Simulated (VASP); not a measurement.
# TaS2 in VASP: single point with PBE+D3(BJ)

Aim: the single point of TaS2 with PBE+D3(BJ).

Program: VASP 6.6.1. These are calculated values, not measurements. Logs are shortened: lines on timing, memory, paths and dates and some standing lists are left out, and cuts for length are marked.

### Step 1. The cell of the first run

The cell holds a slab with vacuum, 3 atoms: a = 3.260 Å, b = 3.260 Å, c = 25.900 Å, α = 90.00°, β = 90.00°, γ = 120.00°.

### Step 2. Single point, PBE+D3(BJ)

INCAR

```
SYSTEM = TaS2
PREC = Accurate ; ENCUT = 400
EDIFF = 1E-6 ; ISMEAR = 0
SIGMA = 0.04 ; LREAL = .False.
LASPH = .True. ; NELM = 120
ALGO = Normal ; ISIF = 2
LWAVE = .False. ; LCHARG = .True.
LDIPOL = .True. ; IDIPOL = 3
DIPOL = 0.5 0.5 0.360 ; GGA = PE
IVDW = 12 ; LELF = .True.
LVHAR = .True. ; LVACPOTAV = .True.
NBANDS = 18 ; GGA_COMPAT = .False.
NELMDL = -8
```

KPOINTS

```
regular mesh
0
Gamma
  12 12 1
  0 0 0
```

POSCAR

```
TaS2
1.0
    3.2601090657      0.0000000000      0.0000000000
   -1.6300545328      2.8233372700      0.0000000000
    0.0000000000      0.0000000000     25.9000000000
S Ta
2 1
Direct
    0.6666666667      0.3333333333      0.2985674747
    0.6666666667      0.3333333333      0.4207144218
    0.3333333333      0.6666666667      0.3597517970
```

Potentials or basis: VASP PAW PBE potentials, release 64 (S, Ta_pv).

The run is started by

```sh
$ cat potpaw_PBE.64/S/POTCAR potpaw_PBE.64/Ta_pv/POTCAR > POTCAR
$ mpirun -np 1 vasp_std > vasp.out
```

OUTCAR:

```text
SYSTEM = TaS2
   PREC = Accurate
   ENCUT = 400
   EDIFF = 1E-6
   ISMEAR = 0
   LREAL = .False.
   LASPH = .True.
   NELM = 120
   ISIF = 2
   GGA = PE
   IVDW = 12
   NELMDL = -8
 IVDW          = 12

 ion  position               nearest neighbor table
   1  0.667  0.333  0.299-   3 2.46   3 2.46   3 2.46
   2  0.667  0.333  0.421-   3 2.46   3 2.46   3 2.46
   3  0.333  0.667  0.360-   2 2.46   2 2.46   2 2.46   1 2.46   1 2.46   1 2.46

  LATTYP: Found a hexagonal cell.
 ALAT       =     3.2601090657
 C/A-ratio  =     7.9445194863

  Lattice vectors:

 A1 = (   3.2601090657,   0.0000000000,   0.0000000000)
 A2 = (  -1.6300545328,   2.8233372700,   0.0000000000)
 A3 = (   0.0000000000,   0.0000000000,  25.9000000000)

Analysis of symmetry for initial positions (statically):
=====================================================================
 Subroutine PRICEL returns:
 Original cell was already a primitive cell.

 Routine SETGRP: Setting up the symmetry group for a
 hexagonal supercell.

 Subroutine GETGRP returns: Found  6 space group operations
 (whereof  6 operations were pure point group operations)
 out of a pool of 24 trial point group operations.

The static configuration has the point symmetry C_3v.

Analysis of symmetry for dynamics (positions and initial velocities):
=====================================================================
 Subroutine PRICEL returns:
 Original cell was already a primitive cell.

 Routine SETGRP: Setting up the symmetry group for a
 hexagonal supercell.

 Subroutine GETGRP returns: Found  6 space group operations
 (whereof  6 operations were pure point group operations)
 out of a pool of 24 trial point group operations.

The dynamic configuration has the point symmetry C_3v.

 Subroutine INISYM returns: Found  6 space group operations
 (whereof  6 operations are pure point group operations),
 and found     1 'primitive' translations

----------------------------------------------------------------------------------------

                                     Primitive cell

  volume of cell :     238.3936

  direct lattice vectors                    reciprocal lattice vectors
     3.260109066  0.000000000  0.000000000     0.306738204  0.177095385  0.000000000
    -1.630054533  2.823337270  0.000000000     0.000000000  0.354190769  0.000000000
     0.000000000  0.000000000 25.900000000     0.000000000  0.000000000  0.038610039

  length of vectors
     3.260109066  3.260109066 25.900000000     0.354190769  0.354190769  0.038610039

  position of ions in fractional coordinates (direct lattice)
     0.666666667  0.333333333  0.298567475
     0.666666667  0.333333333  0.420714422
     0.333333333  0.666666667  0.359751797

  ion indices of the primitive-cell ions
   primitive index   ion index
                 1           1
                 2           2
                 3           3

----------------------------------------------------------------------------------------

 KPOINTS: regular mesh

Automatic generation of k-mesh.
 Grid dimensions read from file:
 generate k-points for:   12   12    1

 Generating k-lattice:

  Cartesian coordinates                     Fractional coordinates (reciprocal lattice)
     0.025561517  0.014757949  0.000000000     0.083333333 -0.000000000  0.000000000
     0.000000000  0.029515897  0.000000000     0.000000000  0.083333333  0.000000000
     0.000000000  0.000000000  0.038610039     0.000000000  0.000000000  1.000000000

  Length of vectors
     0.029515897  0.029515897  0.038610039

  Shift w.r.t. Gamma in fractional coordinates (k-lattice)
     0.000000000  0.000000000  0.000000000

 Subroutine IBZKPT returns following result:
 ===========================================

 Found     19 irreducible k-points:

 Following reciprocal coordinates:
            Coordinates               Weight
  0.000000  0.000000  0.000000      1.000000
  0.083333  0.000000  0.000000      6.000000
  0.166667  0.000000  0.000000      6.000000
  0.250000  0.000000  0.000000      6.000000
  0.333333  0.000000  0.000000      6.000000
  0.416667  0.000000  0.000000      6.000000
[... 11 lines left out ...]
  0.333333  0.250000  0.000000     12.000000
  0.333333  0.333333  0.000000      2.000000
   k-points           NKPTS =     19   k-points in BZ     NKDIM =     19   number of bands    NBANDS=     18
   number of dos      NEDOS =    301   number of ions     NIONS =      3
   total plane-waves  NPLWV = 103680
   dimension x,y,z NGX =    24 NGY =   24 NGZ =  180
   dimension x,y,z NGXF=    48 NGYF=   48 NGZF=  360
   ions per type =               2   1
   NGX,Y,Z   is equivalent  to a cutoff of  12.24, 12.24, 11.55 a.u.
   NGXF,Y,Z  is equivalent  to a cutoff of  24.48, 24.48, 23.11 a.u.
 SYSTEM =  TaS2
   PREC   = accura    normal or accurate (medium, high low for compatibility)
   ISTART =      0    job   : 0-new  1-cont  2-samecut
   ICHARG =      2    charge: 1-file 2-atom 10-const
   ISPIN  =      1    spin polarized calculation?
   LNONCOLLINEAR =      F non collinear calculations
   LSORBIT =      F    spin-orbit coupling
   LASPH  =      T    aspherical Exc in radial PAW
   ENCUT  =  400.0 eV  29.40 Ry    5.42 a.u.   5.32  5.32 42.24*2*pi/ulx,y,z
   NELM   =    120;   NELMIN=  2; NELMDL= -8     # of ELM steps
   EDIFF  = 0.1E-05   stopping-criterion for ELM
   LREAL  =      F    real-space projection
   EDIFFG = 0.1E-04   stopping-criterion for IOM
   NSW    =      0    number of steps for IOM
   IBRION =     -1    ionic relax: 0-MD 1-quasi-New 2-CG
   NFREE  =      0    steps in history (QN), initial steepest desc. (CG)
   ISIF   =      2    stress and relaxation
   ISYM   =      2    0-nonsym 1-usesym 2-fastsym
   POTIM  = 0.5000    time-step for ionic-motion
   TEBEG  =    0.0;   TEEND  =   0.0 temperature during run
   PSTRESS=    0.0 pullay stress
   NELECT =      23.0000    total number of electrons
   NUPDOWN=      -1.0000    fix difference up-down
   EMIN   =  10.00;   EMAX   =-10.00  energy-range for DOS
   EFERMI =   0.00;   METHOD = LEGACY
   ISMEAR =     0;   SIGMA  =   0.04  broadening in eV -4-tet -1-fermi 0-gaus
   EFERMI_NEDOS =   21; number of points for ismear=-14 and -15
   IALGO  =     38    algorithm
   IMIX   =      4    mixing-type and parameters
     AMIX     =   0.40;   BMIX     =  1.00
     AMIX_MAG =   1.60;   BMIX_MAG =  1.00
  volume/ion in A,a.u.               =      79.46       536.25
  Fermi-wavevector in a.u.,A,eV,Ry     =   0.750849  1.418899  7.670612  0.563774
  Thomas-Fermi vector in A             =   1.847695
   LORBIT       =      0    0 simple, 1 ext, 2 COOP (PROOUT), +10 PAW based schemes
   GGA     = PE    functional components
   LHFCALC =     F    Hartree Fock is set to
   AEXX    =    0.0000 exact exchange contribution
   IVDW    =    12    specifies the selected vdW correction
   LEPSILON=     F    determine dielectric tensor
   LRPA    =     F    only Hartree local field effects (RPA)
 non-spin polarized calculation
 Gauss-broadening in eV      SIGMA  =   0.04
  energy-cutoff  :      400.00
  volume of cell :      238.39
 maximum number of plane-waves:      4381
 NGX is ok and might be reduce to    24
   NGX = 11   NGY = 11   NGZ = 85

 dipolmoment           0.000000      0.000000      0.000009 electrons x Angstroem

 number of electron      23.0000001 magnetization

 dipolmoment           0.000000      0.000000     -0.000692 electrons x Angstroem

 Free energy of the ion-electron system (eV)
  ---------------------------------------------------
  ext. energy  EPLUGINS =         0.00000000
  ---------------------------------------------------
  free energy    TOTEN  =       -23.15861581 eV

  energy without entropy =      -23.15701369  energy(sigma->0) =      -23.15781475

 E-fermi :  -3.3325     XC(G=0):  -2.9064

 val. band max:       -3.3450915822   @ k =   0.2500   0.0000   0.0000
 cond. band min:      -3.2153771104   @ k =   0.3333   0.1667   0.0000
 fundamental gap:      0.1297144718
 Fermi energy:        -3.3325235591

 k-point     1 :       0.0000    0.0000    0.0000
  band No.  band energies     occupation
      1     -37.7070      2.00000
      2     -37.5474      2.00000
      3     -37.5474      2.00000
      4     -17.4602      2.00000
      5     -15.8993      2.00000
      6      -9.0629      2.00000
[... 10 lines left out ...]
     17       1.6719      0.00000
     18       2.2492      0.00000

 k-point     2 :       0.0833    0.0000    0.0000
  band No.  band energies     occupation
      1     -37.7021      2.00000
      2     -37.5732      2.00000
      3     -37.5532      2.00000
      4     -17.3534      2.00000
      5     -15.8650      2.00000
      6      -8.9323      2.00000
[... 10 lines left out ...]
     17       2.0699      0.00000
     18       2.3845      0.00000

 k-point     3 :       0.1667    0.0000    0.0000
  band No.  band energies     occupation
      1     -37.6887      2.00000
      2     -37.6432      2.00000
      3     -37.5692      2.00000
      4     -17.0507      2.00000
      5     -15.7682      2.00000
      6      -8.5778      2.00000
[... 10 lines left out ...]
     17       2.6519      0.00000
     18       2.7700      0.00000

 k-point     4 :       0.2500    0.0000    0.0000
  band No.  band energies     occupation
      1     -37.7373      2.00000
      2     -37.6704      2.00000
      3     -37.5910      2.00000
      4     -16.6062      2.00000
      5     -15.6269      2.00000
      6      -8.1986      2.00000
[... 10 lines left out ...]
     17       3.2097      0.00000
     18       3.3633      0.00000

 k-point     5 :       0.3333    0.0000    0.0000
  band No.  band energies     occupation
      1     -37.8297      2.00000
      2     -37.6520      2.00000
      3     -37.6127      2.00000
      4     -16.1121      2.00000
      5     -15.4730      2.00000
      6      -8.4787      2.00000
[... 10 lines left out ...]
     17       3.5538      0.00000
     18       4.0512      0.00000

 k-point     6 :       0.4167    0.0000    0.0000
  band No.  band energies     occupation
      1     -37.8963      2.00000
      2     -37.6384      2.00000
      3     -37.6285      2.00000
      4     -15.7045      2.00000
      5     -15.3505      2.00000
      6      -8.9680      2.00000
[... 10 lines left out ...]
     17       2.8722      0.00000
     18       4.4930      0.00000

 k-point     7 :       0.5000    0.0000    0.0000
  band No.  band energies     occupation
      1     -37.9205      2.00000
      2     -37.6343      2.00000
      3     -37.6335      2.00000
      4     -15.5421      2.00000
      5     -15.3032      2.00000
      6      -9.1638      2.00000
[... 10 lines left out ...]
     17       2.2808      0.00000
     18       4.6875      0.00000

 k-point     8 :       0.0833    0.0833    0.0000
  band No.  band energies     occupation
      1     -37.6930      2.00000
      2     -37.6198      2.00000
      3     -37.5655      2.00000
      4     -17.1485      2.00000
      5     -15.7994      2.00000
      6      -8.6867      2.00000
[... 10 lines left out ...]
     17       2.5162      0.00000
     18       2.6454      0.00000
[... 124 lines left out ...]
     17       4.1508      0.00000
     18       4.4829      0.00000

 k-point    15 :       0.3333    0.1667    0.0000
  band No.  band energies     occupation
      1     -37.8741      2.00000
      2     -37.6828      2.00000
      3     -37.6335      2.00000
      4     -15.5586      2.00000
      5     -15.2873      2.00000
      6      -8.6430      2.00000
[... 10 lines left out ...]
     17       3.3947      0.00000
     18       5.0087      0.00000

 k-point    16 :       0.4167    0.1667    0.0000
  band No.  band energies     occupation
      1     -37.8901      2.00000
      2     -37.6929      2.00000
      3     -37.6292      2.00000
      4     -15.4162      2.00000
      5     -15.2417      2.00000
      6      -8.7676      2.00000
[... 10 lines left out ...]
     17       2.8609      0.00000
     18       5.4794      0.00000

 k-point    17 :       0.2500    0.2500    0.0000
  band No.  band energies     occupation
      1     -37.8521      2.00000
      2     -37.7055      2.00000
      3     -37.6335      2.00000
      4     -15.5640      2.00000
      5     -15.2819      2.00000
      6      -8.3939      2.00000
[... 10 lines left out ...]
     17       3.9497      0.00000
     18       4.8977      0.00000

 k-point    18 :       0.3333    0.2500    0.0000
  band No.  band energies     occupation
      1     -37.8565      2.00000
      2     -37.7429      2.00000
      3     -37.6268      2.00000
      4     -15.3435      2.00000
      5     -15.2042      2.00000
      6      -8.3610      2.00000
[... 10 lines left out ...]
     17       3.5099      0.00000
     18       4.7754      0.00000

 k-point    19 :       0.3333    0.3333    0.0000
  band No.  band energies     occupation
      1     -37.8280      2.00000
      2     -37.7870      2.00000
      3     -37.6243      2.00000
      4     -15.2635      2.00000
      5     -15.1710      2.00000
      6      -8.3926      2.00000
[... 10 lines left out ...]
     17       3.7860      0.00000
     18       4.1957      0.00000

------------------------ aborting loop because EDIFF is reached ----------------------------------------

 Edisp (eV)   -0.89243

 E8    (eV) :    -0.4071

  FORCE on cell =-STRESS in cart. coord.  units (eV):
  Direction    XX          YY          ZZ          XY          YZ          ZX
  --------------------------------------------------------------------------------------
  -------------------------------------------------------------------------------------
  Total       1.57628     1.57628     0.10312     0.00000     0.00000    -0.00000
  in kB      10.59374    10.59374     0.69305     0.00000     0.00000    -0.00000
  external pressure =        7.29 kB  Pullay stress =        0.00 kB

 VOLUME and BASIS-vectors are now :
 -----------------------------------------------------------------------------
  energy-cutoff  :      400.00
  volume of cell :      238.39
      direct lattice vectors                 reciprocal lattice vectors
     3.260109066  0.000000000  0.000000000     0.306738204  0.177095385  0.000000000
    -1.630054533  2.823337270  0.000000000     0.000000000  0.354190769  0.000000000
     0.000000000  0.000000000 25.900000000     0.000000000  0.000000000  0.038610039

 POSITION                                       TOTAL-FORCE (eV/Angst)
 -----------------------------------------------------------------------------------
      1.63005      0.94111      7.73290         0.000000     -0.000000     -0.005139
      1.63005      0.94111     10.89650        -0.000000      0.000000      0.077208
     -0.00000      1.88222      9.31757        -0.000000     -0.000000     -0.072069
 -----------------------------------------------------------------------------------
    total drift:                               -0.000000      0.000000      0.000076

  FREE ENERGIE OF THE ION-ELECTRON SYSTEM (eV)
  ---------------------------------------------------
  free  energy   TOTEN  =       -24.0510454681 eV

  energy  without entropy=      -24.0494433490  energy(sigma->0) =      -24.05024441

 vacuum level on the upper side and lower side of the slab         2.543         2.557
```

Run time: 66 s. Hardware: 1 thread of Intel Xeon Platinum 8375C at 2.90GHz (Ice Lake), shared host; peak memory 0.33 GiB.

Results:

```
Free energy                : -24.0510 eV
Largest force              : 0.077 eV/Å
Band gap on the k mesh     : zero (an odd number of electrons rules out a gap without spin polarisation)
Dispersion energy per atom : -0.297 eV
```

Forces on the atoms (eV/Å):
```
S    0.000  0.000 -0.005
S    0.000  0.000  0.077
Ta   0.000  0.000 -0.072
```

Caveat: spin-orbit coupling is left out, which moves the levels of the heavy elements.
